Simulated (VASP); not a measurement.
# P in VASP: single point with r2SCAN

Aim: the single point of P with r2SCAN.

All numbers are computed with VASP 6.6.1; they aren't measurements. Logs are shortened: lines on timing, memory, paths and dates and some standing lists are left out, and cuts for length are marked.

### Step 1. The cell of the first run

The cell holds a sheet with vacuum, 4 atoms: a = 3.290 Å, b = 4.633 Å, c = 28.000 Å, α = 90.00°, β = 90.00°, γ = 90.00°.

### Step 2. Single point, r2SCAN

File POSCAR:

```
P
1.0
    3.2899650547      0.0000000000      0.0000000000
    0.0000000000      4.6328554508      0.0000000000
    0.0000000000      0.0000000000     27.9999999997
P
4
Direct
    0.0000000000      0.0913647053      0.2502824237
    0.5000000000      0.4086352947      0.2502824237
    0.5000000000      0.5913647053      0.3247175763
    0.0000000000      0.9086352947      0.3247175763
```

File INCAR.step1:

```
SYSTEM = P
PREC = Accurate ; ENCUT = 440
ISMEAR = 0 ; SIGMA = 0.03
LREAL = .FALSE. ; LASPH = .TRUE.
NELM = 120 ; LDIPOL = .TRUE.
IDIPOL = 3 ; DIPOL = 0.5 0.5 0.287
NBANDS = 18 ; GGA = PE
ALGO = Normal ; EDIFF = 1E-5
LWAVE = .TRUE. ; LCHARG = .FALSE.
GGA_COMPAT = .FALSE. ; NELMDL = -8
```

File INCAR.step2:

```
SYSTEM = P
PREC = Accurate ; ENCUT = 440
EDIFF = 1E-6 ; ISMEAR = 0
SIGMA = 0.03 ; LREAL = .FALSE.
LASPH = .TRUE. ; NELM = 120
ALGO = Normal ; ISIF = 2
LWAVE = .FALSE. ; LCHARG = .FALSE.
LDIPOL = .TRUE. ; IDIPOL = 3
DIPOL = 0.5 0.5 0.287 ; METAGGA = R2SCAN
LMIXTAU = .TRUE. ; NBANDS = 18
ISTART = 1 ; GGA_COMPAT = .FALSE.
```

File KPOINTS:

```
Automatic mesh
0
G
  10 8 1
  0 0 0
```

Potentials or basis: VASP PAW PBE potentials, release 64 (P).

Command:

```sh
$ cat potpaw_PBE.64/P/POTCAR > POTCAR
$ cp INCAR.step1 INCAR
$ mpirun -np 1 vasp_std > vasp.out
$ cp INCAR.step2 INCAR
$ mpirun -np 1 vasp_std > vasp.out
```

OUTCAR:

```text
SYSTEM = P
   PREC = Accurate
   ENCUT = 440
   EDIFF = 1E-6
   ISMEAR = 0
   LREAL = .FALSE.
   LASPH = .TRUE.
   NELM = 120
   ISIF = 2
   METAGGA = R2SCAN
   ISTART = 1

 ion  position               nearest neighbor table
   1  0.000  0.091  0.250-   2 2.21   2 2.21   4 2.25
   2  0.500  0.409  0.250-   1 2.21   1 2.21   3 2.25
   3  0.500  0.591  0.325-   4 2.21   4 2.21   2 2.25
   4  0.000  0.909  0.325-   3 2.21   3 2.21   1 2.25

  LATTYP: Found a simple orthorhombic cell.
 ALAT       =     3.2899650547
 B/A-ratio  =     1.4081777082
 C/A-ratio  =     8.5107286959

  Lattice vectors:

 A1 = (   3.2899650547,   0.0000000000,   0.0000000000)
 A2 = (   0.0000000000,   4.6328554508,   0.0000000000)
 A3 = (   0.0000000000,   0.0000000000,  27.9999999997)

Analysis of symmetry for initial positions (statically):
=====================================================================
 Subroutine PRICEL returns:
 Original cell was already a primitive cell.

 Routine SETGRP: Setting up the symmetry group for a
 simple orthorhombic supercell.

 Subroutine GETGRP returns: Found  8 space group operations
 (whereof  2 operations were pure point group operations)
 out of a pool of  8 trial point group operations.

The static configuration has the point symmetry C_1h.
 The point group associated with its full space group is D_2h.

Analysis of symmetry for dynamics (positions and initial velocities):
=====================================================================
 Subroutine PRICEL returns:
 Original cell was already a primitive cell.

 Routine SETGRP: Setting up the symmetry group for a
 simple orthorhombic supercell.

 Subroutine GETGRP returns: Found  8 space group operations
 (whereof  2 operations were pure point group operations)
 out of a pool of  8 trial point group operations.

The dynamic configuration has the point symmetry C_1h.
 The point group associated with its full space group is D_2h.

 Subroutine INISYM returns: Found  8 space group operations
 (whereof  2 operations are pure point group operations),
 and found     1 'primitive' translations

----------------------------------------------------------------------------------------

                                     Primitive cell

  volume of cell :     426.7741

  direct lattice vectors                    reciprocal lattice vectors
     3.289965055  0.000000000  0.000000000     0.303954596  0.000000000  0.000000000
[... 91 lines left out ...]
   LREAL  =      F    real-space projection
[... 7 lines left out ...]
   TEBEG  =    0.0;   TEEND  =   0.0 temperature during run
   PSTRESS=    0.0 pullay stress
   NELECT =      20.0000    total number of electrons
   NUPDOWN=      -1.0000    fix difference up-down
   EMIN   =  10.00;   EMAX   =-10.00  energy-range for DOS
   EFERMI =   0.00;   METHOD = LEGACY
   ISMEAR =     0;   SIGMA  =   0.03  broadening in eV -4-tet -1-fermi 0-gaus
   EFERMI_NEDOS =   21; number of points for ismear=-14 and -15
   IALGO  =     38    algorithm
   IMIX   =      4    mixing-type and parameters
     AMIX     =   0.40;   BMIX     =  1.00
     AMIX_MAG =   1.60;   BMIX_MAG =  1.00
  volume/ion in A,a.u.               =     106.69       720.00
  Fermi-wavevector in a.u.,A,eV,Ry     =   0.590227  1.115367  4.739827  0.348367
  Thomas-Fermi vector in A             =   1.638186
   LORBIT       =      0    0 simple, 1 ext, 2 COOP (PROOUT), +10 PAW based schemes
   METAGGA = R2SCAN    functional components
   LHFCALC =     F    Hartree Fock is set to
   AEXX    =    0.0000 exact exchange contribution
   IVDW    =     0    specifies the selected vdW correction
   LEPSILON=     F    determine dielectric tensor
   LRPA    =     F    only Hartree local field effects (RPA)
 non-spin polarized calculation
 Gauss-broadening in eV      SIGMA  =   0.03
  energy-cutoff  :      440.00
  volume of cell :      426.77
 maximum number of plane-waves:      9000
 NGX is ok and might be reduce to    24

 dipolmoment           0.000000      0.000000     -0.000000 electrons x Angstroem

 number of electron      19.9999997 magnetization

 dipolmoment           0.000000      0.000000      0.000000 electrons x Angstroem

 Free energy of the ion-electron system (eV)
  ---------------------------------------------------
  ext. energy  EPLUGINS =         0.00000000
  ---------------------------------------------------
  free energy    TOTEN  =       -35.78921470 eV

  energy without entropy =      -35.78921470  energy(sigma->0) =      -35.78921470

 E-fermi :  -3.0796     XC(G=0):  -2.1493

 val. band max:       -3.2338261627   @ k =   0.0000   0.0000   0.0000
 cond. band min:      -2.1201305183   @ k =   0.0000   0.0000   0.0000
 fundamental gap:      1.1136956444
 Fermi energy:        -3.0795899463

 k-point     1 :       0.0000    0.0000    0.0000
  band No.  band energies     occupation
      1     -19.0588      2.00000
      2     -16.4596      2.00000
      3     -12.9086      2.00000
      4      -9.2553      2.00000
      5      -8.0414      2.00000
      6      -7.9551      2.00000
[... 481 lines left out ...]
      5      -8.6246      2.00000
      6      -8.6246      2.00000
[... 10 lines left out ...]
     17       3.5611      0.00000
     18       3.5611      0.00000

 [... further k-points ...]

------------------------ aborting loop because EDIFF is reached ----------------------------------------

 vacuum level on the upper side and lower side of the slab       (xc-potential included)         0.001        -0.001

  FORCE on cell =-STRESS in cart. coord.  units (eV):
  Direction    XX          YY          ZZ          XY          YZ          ZX
  --------------------------------------------------------------------------------------
  -------------------------------------------------------------------------------------
  Total       -0.3487369     -0.3609557     -0.2643542      0.0000000      0.0000000      0.0000000
  in kB       -1.3092134     -1.3550848     -0.9924275      0.0000000      0.0000000      0.0000000
  external PRESSURE =      -1.2189085 kB  Pullay stress =       0.0000000 kB

 VOLUME and BASIS-vectors are now :
 -----------------------------------------------------------------------------
  energy-cutoff  :      440.00
  volume of cell :      426.77
      direct lattice vectors                 reciprocal lattice vectors
     3.289965055  0.000000000  0.000000000     0.303954596  0.000000000  0.000000000
     0.000000000  4.632855451  0.000000000     0.000000000  0.215849601  0.000000000
     0.000000000  0.000000000 28.000000000     0.000000000  0.000000000  0.035714286

 POSITION                                       TOTAL-FORCE (eV/Angst)
 -----------------------------------------------------------------------------------
      0.00000      0.42328      7.00791         0.000000      0.081180      0.059892
      1.64498      1.89315      7.00791        -0.000000     -0.081180      0.059892
      1.64498      2.73971      9.09209         0.000000      0.081180     -0.059892
      0.00000      4.20958      9.09209        -0.000000     -0.081180     -0.059892
 -----------------------------------------------------------------------------------
    total drift:                               -0.000000      0.000000     -0.000192

  FREE ENERGIE OF THE ION-ELECTRON SYSTEM (eV)
  ---------------------------------------------------
  free  energy   TOTEN  =       -35.7892146955 eV

  energy  without entropy=      -35.7892146955  energy(sigma->0) =      -35.78921470

 vacuum level on the upper side and lower side of the slab         1.991         1.989
```

OUTCAR.step1:

```text
SYSTEM = P
   PREC = Accurate
   ENCUT = 440
   ISMEAR = 0
   LREAL = .FALSE.
   LASPH = .TRUE.
   NELM = 120
   GGA = PE
   EDIFF = 1E-5
   NELMDL = -8
[... 741 lines left out ...]
      1.64498      2.73971      9.09209         0.000000     -0.182091      0.099170
      0.00000      4.20958      9.09209        -0.000000      0.182091      0.099170
 -----------------------------------------------------------------------------------
    total drift:                               -0.000000      0.000000      0.000151

  FREE ENERGIE OF THE ION-ELECTRON SYSTEM (eV)
  ---------------------------------------------------
  free  energy   TOTEN  =       -21.4658063035 eV

  energy  without entropy=      -21.4658063035  energy(sigma->0) =      -21.46580630

 vacuum level on the upper side and lower side of the slab         1.970         1.970
```

Run time: 31 min. Hardware: 1 thread of Intel Xeon 8259CL, shared host; peak memory 0.47 GiB.

What came out:

```
Free energy            : -35.7892 eV
Largest force          : 0.101 eV/Å
Band gap on the k mesh : 1.11 eV
```

Forces on the atoms (eV/Å):
```
P    0.000  0.081  0.060
P    0.000 -0.081  0.060
P    0.000  0.081 -0.060
P    0.000 -0.081 -0.060
```

Caveat: the PAW data sets were made with another functional, which shifts forces and pressure a little.
